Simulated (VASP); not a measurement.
# MgSe (F-43m) in VASP: further runs

Runs on MgSe. Level: r2SCAN. Tasks: single point.

Everything below comes from runs of VASP 6.6.1. Logs are shortened: lines on timing, memory, paths and dates and some standing lists are left out, and cuts for length are marked.

**1. The cell of the first run**

The structure is cubic, space group F-43m (No. 216). The conventional cell has a = 5.938 Å, b = 5.938 Å, c = 5.938 Å, α = 90.00°, β = 90.00°, γ = 90.00°. Within 3.4 Å of Mg (site symmetry -43m) lie 4 Se at 2.57 Å. Se (site symmetry -43m) has 4 Mg at 2.57 Å within 3.4 Å.

**2. Single point, r2SCAN**

POSCAR reads:

```
MgSe
1.0
    0.0000000000      2.9689000000      2.9689000000
    2.9689000000      0.0000000000      2.9689000000
    2.9689000000      2.9689000000      0.0000000000
Mg Se
1 1
Direct
    0.0000000000      0.0000000000      0.0000000000
    0.2500000000      0.2500000000      0.2500000000
```

INCAR.step1 reads:

```
ALGO = Normal
EDIFF = 1E-5
ENCUT = 660
GGA = PE
GGA_COMPAT = F
ISMEAR = 0
LASPH = T
LCHARG = F
LREAL = F
LWAVE = T
NBANDS = 11
NELM = 120
PREC = Accurate
SIGMA = 0.01
```

INCAR.step2 reads:

```
ALGO = Normal
EDIFF = 1E-6
ENCUT = 660
GGA_COMPAT = F
ISIF = 2
ISMEAR = 0
ISTART = 1
LASPH = T
LCHARG = F
LMIXTAU = T
LREAL = F
LWAVE = F
METAGGA = R2SCAN
NBANDS = 11
NELM = 120
PREC = Accurate
SIGMA = 0.01
```

KPOINTS reads:

```
k-points
0
Gamma
  2 2 2
```

Potentials or basis: VASP PAW PBE potentials, release 64 (Mg, Se).

Run with:

```bash
$ cat potpaw_PBE.64/Mg/POTCAR potpaw_PBE.64/Se/POTCAR > POTCAR
$ cp INCAR.step1 INCAR
$ mpirun -np 1 vasp_std > vasp.out
$ cp INCAR.step2 INCAR
$ mpirun -np 1 vasp_std > vasp.out
```

OUTCAR:

```text
EDIFF = 1E-6
   ENCUT = 660
   ISIF = 2
   ISMEAR = 0
   ISTART = 1
   LASPH = T
   LREAL = F
   METAGGA = R2SCAN
   NELM = 120
   PREC = Accurate

 ion  position               nearest neighbor table
   1  0.000  0.000  0.000-   2 2.57   2 2.57   2 2.57   2 2.57
   2  0.250  0.250  0.250-   1 2.57   1 2.57   1 2.57   1 2.57

  LATTYP: Found a face centered cubic cell.
 ALAT       =     5.9378000000

  Lattice vectors:

 A1 = (   0.0000000000,   2.9689000000,   2.9689000000)
 A2 = (   2.9689000000,   0.0000000000,   2.9689000000)
 A3 = (   2.9689000000,   2.9689000000,   0.0000000000)

Analysis of symmetry for initial positions (statically):
=====================================================================
 Subroutine PRICEL returns:
 Original cell was already a primitive cell.

 Routine SETGRP: Setting up the symmetry group for a
 face centered cubic supercell.

 Subroutine GETGRP returns: Found 24 space group operations
 (whereof 24 operations were pure point group operations)
 out of a pool of 48 trial point group operations.

The static configuration has the point symmetry T_d .

Analysis of symmetry for dynamics (positions and initial velocities):
=====================================================================
 Subroutine PRICEL returns:
 Original cell was already a primitive cell.

 Routine SETGRP: Setting up the symmetry group for a
 face centered cubic supercell.

 Subroutine GETGRP returns: Found 24 space group operations
 (whereof 24 operations were pure point group operations)
 out of a pool of 48 trial point group operations.

The dynamic configuration has the point symmetry T_d .

 Subroutine INISYM returns: Found 24 space group operations
 (whereof 24 operations are pure point group operations),
 and found     1 'primitive' translations

----------------------------------------------------------------------------------------

                                     Primitive cell

  volume of cell :      52.3379

  direct lattice vectors                    reciprocal lattice vectors
     0.000000000  2.968900000  2.968900000    -0.168412543  0.168412543  0.168412543
     2.968900000  0.000000000  2.968900000     0.168412543 -0.168412543  0.168412543
     2.968900000  2.968900000  0.000000000     0.168412543  0.168412543 -0.168412543

  length of vectors
     4.198658645  4.198658645  4.198658645     0.291699082  0.291699082  0.291699082

  position of ions in fractional coordinates (direct lattice)
     0.000000000  0.000000000  0.000000000
     0.250000000  0.250000000  0.250000000

  ion indices of the primitive-cell ions
   primitive index   ion index
                 1           1
                 2           2

----------------------------------------------------------------------------------------

 KPOINTS: k-points

Automatic generation of k-mesh.
 Grid dimensions read from file:
 generate k-points for:    2    2    2

 Generating k-lattice:

  Cartesian coordinates                     Fractional coordinates (reciprocal lattice)
    -0.084206272  0.084206272  0.084206272     0.500000000  0.000000000  0.000000000
     0.084206272 -0.084206272  0.084206272     0.000000000  0.500000000  0.000000000
     0.084206272  0.084206272 -0.084206272     0.000000000  0.000000000  0.500000000

  Length of vectors
     0.145849541  0.145849541  0.145849541

  Shift w.r.t. Gamma in fractional coordinates (k-lattice)
     0.000000000  0.000000000  0.000000000

 Subroutine IBZKPT returns following result:
 ===========================================

 Found      3 irreducible k-points:

 Following reciprocal coordinates:
            Coordinates               Weight
  0.000000  0.000000  0.000000      1.000000
  0.500000  0.000000  0.000000      4.000000
  0.500000  0.500000  0.000000      3.000000
   k-points           NKPTS =      3   k-points in BZ     NKDIM =      3   number of bands    NBANDS=     11
   number of dos      NEDOS =    301   number of ions     NIONS =      2
   total plane-waves  NPLWV =  46656
   dimension x,y,z NGX =    36 NGY =   36 NGZ =   36
   dimension x,y,z NGXF=    72 NGYF=   72 NGZF=   72
   ions per type =               1   1
   NGX,Y,Z   is equivalent  to a cutoff of  14.25, 14.25, 14.25 a.u.
   NGXF,Y,Z  is equivalent  to a cutoff of  28.51, 28.51, 28.51 a.u.
 SYSTEM =  unknown system
   PREC   = accura    normal or accurate (medium, high low for compatibility)
   ISTART =      1    job   : 0-new  1-cont  2-samecut
   ICHARG =      0    charge: 1-file 2-atom 10-const
   ISPIN  =      1    spin polarized calculation?
   LNONCOLLINEAR =      F non collinear calculations
   LSORBIT =      F    spin-orbit coupling
   LASPH  =      T    aspherical Exc in radial PAW
   ENCUT  =  660.0 eV  48.51 Ry    6.96 a.u.   8.80  8.80  8.80*2*pi/ulx,y,z
   NELM   =    120;   NELMIN=  2; NELMDL=  0     # of ELM steps
   EDIFF  = 0.1E-05   stopping-criterion for ELM
   LREAL  =      F    real-space projection
   EDIFFG = 0.1E-04   stopping-criterion for IOM
   NSW    =      0    number of steps for IOM
   IBRION =     -1    ionic relax: 0-MD 1-quasi-New 2-CG
   NFREE  =      0    steps in history (QN), initial steepest desc. (CG)
   ISIF   =      2    stress and relaxation
   ISYM   =      2    0-nonsym 1-usesym 2-fastsym
   POTIM  = 0.5000    time-step for ionic-motion
   TEBEG  =    0.0;   TEEND  =   0.0 temperature during run
   PSTRESS=    0.0 pullay stress
   NELECT =       8.0000    total number of electrons
   NUPDOWN=      -1.0000    fix difference up-down
   EMIN   =  10.00;   EMAX   =-10.00  energy-range for DOS
   EFERMI =   0.00;   METHOD = LEGACY
   ISMEAR =     0;   SIGMA  =   0.01  broadening in eV -4-tet -1-fermi 0-gaus
   EFERMI_NEDOS =   21; number of points for ismear=-14 and -15
   IALGO  =     38    algorithm
   IMIX   =      4    mixing-type and parameters
     AMIX     =   0.40;   BMIX     =  1.00
     AMIX_MAG =   1.60;   BMIX_MAG =  1.00
  volume/ion in A,a.u.               =      26.17       176.60
  Fermi-wavevector in a.u.,A,eV,Ry     =   0.875318  1.654111 10.424537  0.766182
  Thomas-Fermi vector in A             =   1.994972
   LORBIT       =      0    0 simple, 1 ext, 2 COOP (PROOUT), +10 PAW based schemes
   METAGGA = R2SCAN    functional components
   LHFCALC =     F    Hartree Fock is set to
   AEXX    =    0.0000 exact exchange contribution
   IVDW    =     0    specifies the selected vdW correction
   LEPSILON=     F    determine dielectric tensor
   LRPA    =     F    only Hartree local field effects (RPA)
 non-spin polarized calculation
 Gauss-broadening in eV      SIGMA  =   0.01
  energy-cutoff  :      660.00
  volume of cell :       52.34
 maximum number of plane-waves:      2044
 NGX is ok and might be reduce to    36
   NGX = 17   NGY = 17   NGZ = 17

 number of electron       8.0000000 magnetization

 Free energy of the ion-electron system (eV)
  ---------------------------------------------------
  ext. energy  EPLUGINS =         0.00000000
  ---------------------------------------------------
  free energy    TOTEN  =       -20.61362138 eV

  energy without entropy =      -20.61362138  energy(sigma->0) =      -20.61362138

 E-fermi :   0.7438     XC(G=0):  -8.4485

 val. band max:        0.6426112567   @ k =   0.0000   0.0000   0.0000
 cond. band min:       3.8655069132   @ k =   0.0000   0.0000   0.0000
 fundamental gap:      3.2228956564
 Fermi energy:         0.7438308773

 k-point     1 :       0.0000    0.0000    0.0000
  band No.  band energies     occupation
      1     -11.3221      2.00000
      2       0.6426      2.00000
      3       0.6426      2.00000
      4       0.6426      2.00000
      5       3.8655      0.00000
      6       8.2637      0.00000
      7       8.2637      0.00000
      8       8.2637      0.00000
      9      11.4431      0.00000
     10      11.4431      0.00000
     11      13.0683      0.00000

 k-point     2 :       0.5000    0.0000    0.0000
  band No.  band energies     occupation
      1     -10.7164      2.00000
      2      -2.6596      2.00000
      3       0.2647      2.00000
      4       0.2647      2.00000
      5       5.4172      0.00000
      6       8.0030      0.00000
      7       8.0030      0.00000
      8       9.3141      0.00000
      9      13.0188      0.00000
     10      14.0250      0.00000
     11      14.0250      0.00000

 k-point     3 :       0.5000    0.5000    0.0000
  band No.  band energies     occupation
      1     -10.5175      2.00000
      2      -2.3634      2.00000
      3      -0.5114      2.00000
      4      -0.5114      2.00000
      5       4.3326      0.00000
      6       5.9891      0.00000
      7      12.2743      0.00000
      8      12.7603      0.00000
      9      12.7603      0.00000
     10      14.8750      0.00000
     11      14.8750      0.00000

------------------------ aborting loop because EDIFF is reached ----------------------------------------

  FORCE on cell =-STRESS in cart. coord.  units (eV):
  Direction    XX          YY          ZZ          XY          YZ          ZX
  --------------------------------------------------------------------------------------
  -------------------------------------------------------------------------------------
  Total        1.0160685      1.0160685      1.0160685      0.0000000      0.0000000      0.0000000
  in kB       31.1040444     31.1040444     31.1040444      0.0000000      0.0000000      0.0000000
  external PRESSURE =      31.1040444 kB  Pullay stress =       0.0000000 kB

 VOLUME and BASIS-vectors are now :
 -----------------------------------------------------------------------------
  energy-cutoff  :      660.00
  volume of cell :       52.34
      direct lattice vectors                 reciprocal lattice vectors
     0.000000000  2.968900000  2.968900000    -0.168412543  0.168412543  0.168412543
     2.968900000  0.000000000  2.968900000     0.168412543 -0.168412543  0.168412543
     2.968900000  2.968900000  0.000000000     0.168412543  0.168412543 -0.168412543

 POSITION                                       TOTAL-FORCE (eV/Angst)
 -----------------------------------------------------------------------------------
      0.00000      0.00000      0.00000        -0.000000     -0.000000     -0.000000
      1.48445      1.48445      1.48445         0.000000      0.000000      0.000000
 -----------------------------------------------------------------------------------
    total drift:                                0.000000      0.000000      0.000000

  FREE ENERGIE OF THE ION-ELECTRON SYSTEM (eV)
  ---------------------------------------------------
  free  energy   TOTEN  =       -20.6136213844 eV

  energy  without entropy=      -20.6136213844  energy(sigma->0) =      -20.61362138
```

Run time: 87 s. Hardware: 1 thread of Intel Xeon 8259CL, shared host; peak memory 0.21 GiB.

Results:

| Item | Value |
| --- | --- |
| Free energy | -20.6136 eV |
| Pressure | 3.1 GPa |
| Band gap on the k mesh | 3.22 eV, direct |

Levels at points of the mesh, in eV from the valence-band top:
```
           k point  band 2  band 3  band 4  band 5  band 6  band 7
(0.00, 0.00, 0.00)    0.00    0.00    0.00    3.22    7.62    7.62
(0.50, 0.00, 0.00)   -3.30   -0.38   -0.38    4.77    7.36    7.36
(0.50, 0.50, 0.00)   -3.01   -1.15   -1.15    3.69    5.35   11.63
```

Caveat: the k points lie up to 0.92 Å⁻¹ apart; the PAW data sets were made with another functional, which shifts forces and pressure a little. r2SCAN opens gaps a little over a GGA but as a rule still falls short of measured ones.

(Part 1 of 2 ends here.)
